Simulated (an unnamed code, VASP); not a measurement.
**Two plane-wave programs on AlO4**

```
Al O
1.0
    -3.84283    3.84283    1.42116
     3.84283   -3.84283    1.42116
     3.84283    3.84283   -1.42116
Al O
1 4
Direct
  0.00000 0.00000 0.00000
  0.32007 0.50000 0.82007
  0.67993 0.50000 0.17993
  0.50000 0.67993 0.17993
  0.50000 0.32007 0.82007
```

Change from the starting cell: species swapped into the TmAu4 type (I4/m, No. 87).

Alike in both runs: functional PBE; k mesh 14 × 14 × 14; occupations gaussian, width 0.01 eV; collinear spin.

The unnamed code relaxed the structure, and its values are those at the end. VASP's run is a single point on that final structure, the one shown.

```csv
,VASP,unnamed code
version,VASP 6.6.1,unnamed code
potentials or method,"VASP PAW PBE potentials, release 64 (Al, O)","scalar-relativistic, plane waves, PAW"
plane-wave cutoff (eV),520,420
valence electrons in the cell,27,27
```

|  | VASP | unnamed code | unnamed code less VASP |
| --- | --- | --- | --- |
| gap on the k mesh at the Fermi level (eV) | 0.08 | 0.08 | 0.000 |
| least direct gap on the mesh (eV) | 0.09 | 0.09 | 0.000 |
| pressure (GPa) | 0.0 | 0.0 | -0.01 |
| rms of the force components (eV/Å) | 0.017 | 0.001 | -0.0165 |
| net moment per atom (μB) | 0.60 | 0.60 | 0.000 |
| size of the moment on the site where the two differ most (μB) | 0.63 | 0.66 | +0.029 |

Site moments also hang on the region over which each program counts them. With one functional, cell and mesh, what is left measures potentials, basis and numerics.

Run times:

- unnamed code: 219 s of wall time on 1 thread of an Intel Xeon at 2.7 GHz, started by `dft run input.yaml --threads 1 --pin off --max-ram 2560MiB --backend cpu --events-out ev --progress --plain --runs-dir out`.

Each time is that of a single run on a shared host, so it is rough. The unnamed code's time covers its whole relaxation, of 6 steps. The unnamed code was a development build. These times show the scale of the cost.
